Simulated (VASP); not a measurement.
# AsS5: relaxation of cell and atoms with PBE

Crystal: AsS5.

```
CELL_PARAMETERS angstrom
0.00000 3.73283 3.73283
3.73283 0.00000 3.73283
3.73283 3.73283 0.00000
ATOMIC_POSITIONS crystal
As 0.00000 0.00000 0.00000
S 0.15573 0.61476 0.61476
S 0.61476 0.15573 0.61476
S 0.25000 0.25000 0.25000
S 0.61476 0.61476 0.15573
S 0.61476 0.61476 0.61476
```

```
Program                : VASP 6.6.1
Task                   : relaxation of cell and atoms
Functional             : PBE
Potentials or basis    : VASP PAW PBE potentials, release 64 (As, S)
Cutoff                 : 500 eV
k mesh                 : 10 × 10 × 10
Occupations            : gaussian, width 0.1 eV
Spin                   : no spin polarisation
Dipole correction      : no
Further INCAR settings : ALGO = Normal; EDIFF = 1e-07; IBRION = 2; EDIFFG = -0.01; NSW = 100; ISIF = 3
```

* Relaxed volume: 17.31 Å³/atom
* Relaxed cell: a = 5.276 Å, b = 5.276 Å, c = 5.276 Å, α = 60.00°, β = 60.00°, γ = 60.00°
* Space group after relaxing (to 0.05 Å): F-43m (No. 216)
* Energy gained by relaxing: 0.0 meV/atom
* Ionic steps: 2
* Pressure after relaxing: 0.0 GPa
* Largest force after relaxing: 0.004 eV/Å

Forces on the atoms (eV/Å):
```
As   0.000  0.000  0.000
S   -0.002  0.002  0.002
S    0.002 -0.002  0.002
S    0.000  0.000  0.000
S    0.002  0.002 -0.002
S   -0.002 -0.002 -0.002
```

Final structure:
```
As S
1.0
     0.00000    3.73105    3.73105
     3.73105    0.00000    3.73105
     3.73105    3.73105    0.00000
As S
1 5
Direct
  0.00000 0.00000 0.00000
  0.15588 0.61471 0.61471
  0.61471 0.15588 0.61471
  0.25000 0.25000 0.25000
  0.61471 0.61471 0.15588
  0.61471 0.61471 0.61471
```

Levels at points of the mesh, in eV from the Fermi level:
| k point | band 15 | band 16 | band 17 | band 18 | band 19 | band 20 | band 21 |
| --- | --- | --- | --- | --- | --- | --- | --- |
| (0.00, 0.00, 0.00) | -2.77 | 0.74 | 0.74 | 0.74 | 1.40 | 1.40 | 1.40 |
| (0.50, 0.00, 0.00) | -1.70 | -1.10 | -0.08 | -0.08 | 0.82 | 1.45 | 1.58 |
| (0.50, 0.50, 0.00) | -1.81 | -1.50 | -0.93 | -0.15 | -0.15 | 0.52 | 0.87 |

It took 3.3 min on 1 thread of Intel Xeon 6975P-C, on a shared host, peak memory 0.29 GiB.
